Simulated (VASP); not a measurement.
# In6As (R-3) in VASP: further runs, part 2 of 3

VASP 6.6.1. The steps go on from the part before.

## Step 3: Single point, PBE

INCAR

```
SYSTEM = In6As
PREC = Accurate ; ENCUT = 500
EDIFF = 1E-6 ; ISMEAR = 0
SIGMA = 0.1 ; LREAL = .FALSE.
LASPH = .TRUE. ; NELM = 120
ALGO = Normal ; ISIF = 2
LWAVE = .FALSE. ; LCHARG = .TRUE.
GGA = PE ; LELF = .TRUE.
LVHAR = .TRUE. ; NBANDS = 50
GGA_COMPAT = .FALSE.
```

KPOINTS

```
Automatic mesh
0
G
  3 3 3
  0 0 0
```

POSCAR

```
In6As
1.0
    4.8069603950      2.7752998780      2.3827964362
   -4.8069603950      2.7752998780      2.3827964362
    0.0000000000     -5.5505997561      2.3827964362
In As
6 1
Direct
    0.5154745597      0.2716003492      0.1011840535
    0.4845254403      0.7283996508      0.8988159465
    0.2716003492      0.1011840535      0.5154745597
    0.7283996508      0.8988159465      0.4845254403
    0.8988159465      0.4845254403      0.7283996508
    0.1011840535      0.5154745597      0.2716003492
    0.0000000000      0.0000000000      0.0000000000
```

Potentials or basis: VASP PAW PBE potentials, release 64 (In_d, As).

Started as:

```
cat potpaw_PBE.64/In_d/POTCAR potpaw_PBE.64/As/POTCAR > POTCAR
mpirun -np 1 vasp_std > vasp.out
```

OUTCAR:

```text
SYSTEM = In6As
   PREC = Accurate
   ENCUT = 500
   EDIFF = 1E-6
   ISMEAR = 0
   LREAL = .FALSE.
   LASPH = .TRUE.
   NELM = 120
   ISIF = 2
   GGA = PE

 ion  position               nearest neighbor table
   1  0.515  0.272  0.101-   7 2.91   2 3.12   6 3.20   3 3.20   2 3.33   3 3.47   6 3.47   4 3.54
                             5 3.54   5 3.85   4 3.85
   2  0.485  0.728  0.899-   7 2.91   1 3.12   5 3.20   4 3.20   1 3.33   4 3.47   5 3.47   3 3.54
                             6 3.54   6 3.85   3 3.85
   3  0.272  0.101  0.515-   7 2.91   4 3.12   6 3.20   1 3.20   4 3.33   1 3.47   6 3.47   5 3.54
                             2 3.54   5 3.85   2 3.85
   4  0.728  0.899  0.485-   7 2.91   3 3.12   5 3.20   2 3.20   3 3.33   2 3.47   5 3.47   6 3.54
                             1 3.54   6 3.85   1 3.85
   5  0.899  0.485  0.728-   7 2.91   6 3.12   2 3.20   4 3.20   6 3.33   4 3.47   2 3.47   3 3.54
                             1 3.54   1 3.85   3 3.85
   6  0.101  0.515  0.272-   7 2.91   5 3.12   1 3.20   3 3.20   5 3.33   3 3.47   1 3.47   4 3.54
                             2 3.54   2 3.85   4 3.85
   7  0.000  0.000  0.000-   1 2.91   2 2.91   5 2.91   6 2.91   3 2.91   4 2.91

  LATTYP: Found a trigonal (rhomboedric) cell.
 ALAT       =     6.0404367813
 COS(alpha) =    -0.2665851643

  Lattice vectors:

 A1 = (   4.8069603950,   2.7752998780,   2.3827964362)
 A2 = (  -4.8069603950,   2.7752998780,   2.3827964362)
 A3 = (   0.0000000000,  -5.5505997561,   2.3827964362)

Analysis of symmetry for initial positions (statically):
=====================================================================
 Subroutine PRICEL returns:
 Original cell was already a primitive cell.

 Routine SETGRP: Setting up the symmetry group for a
 trigonal (rhombohedral) supercell.

 Subroutine GETGRP returns: Found  6 space group operations
 (whereof  6 operations were pure point group operations)
 out of a pool of 12 trial point group operations.

The static configuration has the point symmetry S_6 .

Analysis of symmetry for dynamics (positions and initial velocities):
=====================================================================
 Subroutine PRICEL returns:
 Original cell was already a primitive cell.

 Routine SETGRP: Setting up the symmetry group for a
 trigonal (rhombohedral) supercell.

 Subroutine GETGRP returns: Found  6 space group operations
 (whereof  6 operations were pure point group operations)
 out of a pool of 12 trial point group operations.

The dynamic configuration has the point symmetry S_6 .

 Subroutine INISYM returns: Found  6 space group operations
 (whereof  6 operations are pure point group operations),
 and found     1 'primitive' translations

----------------------------------------------------------------------------------------

                                     Primitive cell

  volume of cell :     190.7298

  direct lattice vectors                    reciprocal lattice vectors
     4.806960395  2.775299878  2.382796436     0.104015835  0.060053570  0.139891653
[... 48 lines left out ...]

 Found      6 irreducible k-points:

 Following reciprocal coordinates:
            Coordinates               Weight
  0.000000  0.000000  0.000000      1.000000
  0.333333 -0.000000 -0.000000      6.000000
  0.333333  0.333333 -0.000000      6.000000
 -0.333333  0.333333  0.000000      6.000000
  0.333333  0.333333  0.333333      2.000000
 -0.333333  0.333333  0.333333      6.000000
   k-points           NKPTS =      6   k-points in BZ     NKDIM =      6   number of bands    NBANDS=     50
   number of dos      NEDOS =    301   number of ions     NIONS =      7
   total plane-waves  NPLWV = 110592
   dimension x,y,z NGX =    48 NGY =   48 NGZ =   48
   dimension x,y,z NGXF=    96 NGYF=   96 NGZF=   96
   ions per type =               6   1
   NGX,Y,Z   is equivalent  to a cutoff of  13.21, 13.21, 13.21 a.u.
   NGXF,Y,Z  is equivalent  to a cutoff of  26.42, 26.42, 26.42 a.u.
 SYSTEM =  In6As
   PREC   = accura    normal or accurate (medium, high low for compatibility)
   ISTART =      0    job   : 0-new  1-cont  2-samecut
   ICHARG =      2    charge: 1-file 2-atom 10-const
   ISPIN  =      1    spin polarized calculation?
   LNONCOLLINEAR =      F non collinear calculations
   LSORBIT =      F    spin-orbit coupling
   LASPH  =      T    aspherical Exc in radial PAW
   ENCUT  =  500.0 eV  36.75 Ry    6.06 a.u.  11.01 11.01 11.01*2*pi/ulx,y,z
   NELM   =    120;   NELMIN=  2; NELMDL= -5     # of ELM steps
   EDIFF  = 0.1E-05   stopping-criterion for ELM
   LREAL  =      F    real-space projection
   EDIFFG = 0.1E-04   stopping-criterion for IOM
   NSW    =      0    number of steps for IOM
   IBRION =     -1    ionic relax: 0-MD 1-quasi-New 2-CG
   NFREE  =      0    steps in history (QN), initial steepest desc. (CG)
   ISIF   =      2    stress and relaxation
   ISYM   =      2    0-nonsym 1-usesym 2-fastsym
   POTIM  = 0.5000    time-step for ionic-motion
   TEBEG  =    0.0;   TEEND  =   0.0 temperature during run
   PSTRESS=    0.0 pullay stress
   NELECT =      83.0000    total number of electrons
   NUPDOWN=      -1.0000    fix difference up-down
   EMIN   =  10.00;   EMAX   =-10.00  energy-range for DOS
   EFERMI =   0.00;   METHOD = LEGACY
   ISMEAR =     0;   SIGMA  =   0.10  broadening in eV -4-tet -1-fermi 0-gaus
   EFERMI_NEDOS =   21; number of points for ismear=-14 and -15
   IALGO  =     38    algorithm
   IMIX   =      4    mixing-type and parameters
     AMIX     =   0.40;   BMIX     =  1.00
     AMIX_MAG =   1.60;   BMIX_MAG =  1.00
  volume/ion in A,a.u.               =      27.25       183.87
  Fermi-wavevector in a.u.,A,eV,Ry     =   1.240589  2.344374 20.940202  1.539061
  Thomas-Fermi vector in A             =   2.375023
   LORBIT       =      0    0 simple, 1 ext, 2 COOP (PROOUT), +10 PAW based schemes
   GGA     = PE    functional components
   LHFCALC =     F    Hartree Fock is set to
   AEXX    =    0.0000 exact exchange contribution
   IVDW    =     0    specifies the selected vdW correction
   LEPSILON=     F    determine dielectric tensor
   LRPA    =     F    only Hartree local field effects (RPA)
 non-spin polarized calculation
 Gauss-broadening in eV      SIGMA  =   0.10
  energy-cutoff  :      500.00
  volume of cell :      190.73
 maximum number of plane-waves:      4872
 NGX is ok and might be reduce to    48

 number of electron      83.0000001 magnetization

 Free energy of the ion-electron system (eV)
  ---------------------------------------------------
  ext. energy  EPLUGINS =         0.00000000
  ---------------------------------------------------
  free energy    TOTEN  =       -19.97371392 eV

  energy without entropy =      -19.96160339  energy(sigma->0) =      -19.96765865

 E-fermi :   6.4764     XC(G=0):  -9.8874

 val. band max:        6.2175397695   @ k =   0.3333  -0.0000  -0.0000
 cond. band min:       6.5364504359   @ k =   0.3333   0.3333  -0.0000
 fundamental gap:      0.3189106664
 Fermi energy:         6.4764376665

 k-point     1 :       0.0000    0.0000    0.0000
  band No.  band energies     occupation
      1      -8.2221      2.00000
      2      -8.2221      2.00000
      3      -8.2190      2.00000
      4      -8.1814      2.00000
      5      -8.1814      2.00000
      6      -8.1723      2.00000
[... 307 lines left out ...]
     49      10.1188      0.00000
     50      10.3530      0.00000

------------------------ aborting loop because EDIFF is reached ----------------------------------------

  FORCE on cell =-STRESS in cart. coord.  units (eV):
  Direction    XX          YY          ZZ          XY          YZ          ZX
  --------------------------------------------------------------------------------------
  -------------------------------------------------------------------------------------
  Total        0.3586151      0.3586151      0.4949602     -0.0000002     -0.0000000     -0.0000000
  in kB        3.0124548      3.0124548      4.1577864     -0.0000014     -0.0000000     -0.0000000
  external PRESSURE =       3.3942320 kB  Pullay stress =       0.0000000 kB

 VOLUME and BASIS-vectors are now :
 -----------------------------------------------------------------------------
  energy-cutoff  :      500.00
  volume of cell :      190.73
      direct lattice vectors                 reciprocal lattice vectors
     4.806960395  2.775299878  2.382796436     0.104015835  0.060053570  0.139891653
    -4.806960395  2.775299878  2.382796436    -0.104015835  0.060053570  0.139891653
     0.000000000 -5.550599756  2.382796436     0.000000000 -0.120107141  0.139891653

 POSITION                                       TOTAL-FORCE (eV/Angst)
 -----------------------------------------------------------------------------------
      1.17229      1.62274      2.11654         0.062099      0.015357     -0.013945
     -1.17229     -1.62274      5.03185        -0.062099     -0.015357      0.013945
      0.81918     -1.82660      2.11654        -0.017750     -0.061458     -0.013945
     -0.81918      1.82660      5.03185         0.017750      0.061458      0.013945
      1.99148     -0.20387      5.03185         0.044349     -0.046101      0.013945
     -1.99148      0.20387      2.11654        -0.044349      0.046101     -0.013945
      0.00000      0.00000      0.00000         0.000000      0.000000     -0.000000
 -----------------------------------------------------------------------------------
    total drift:                               -0.000000     -0.000000      0.000000

  FREE ENERGIE OF THE ION-ELECTRON SYSTEM (eV)
  ---------------------------------------------------
  free  energy   TOTEN  =       -19.9737139197 eV

  energy  without entropy=      -19.9616033863  energy(sigma->0) =      -19.96765865
```

It used 62 s of CPU time on 1 thread of Intel(R) Xeon(R) Processor (Emerald Rapids) (shared host).

Results:

| Item | Value |
| --- | --- |
| Free energy | -19.9737 eV |
| Pressure | 0.3 GPa |
| Largest force | 0.065 eV/Å |
| Band gap on the k mesh | zero (an odd number of electrons rules out a gap without spin polarisation) |

Forces on the atoms (eV/Å):
```
In   0.062  0.015 -0.014
In  -0.062 -0.015  0.014
In  -0.018 -0.061 -0.014
In   0.018  0.061  0.014
In   0.044 -0.046  0.014
In  -0.044  0.046 -0.014
As   0.000  0.000  0.000
```

Caveat: the k points lie up to 0.39 Å⁻¹ apart, too coarse for converged energies and pressures of a metal; spin-orbit coupling is left out, which moves the levels of the heavy elements.

(Continued in part 3 of 3.)

The gap in the log of VASP goes by the Fermi energy; the results here count the filled bands.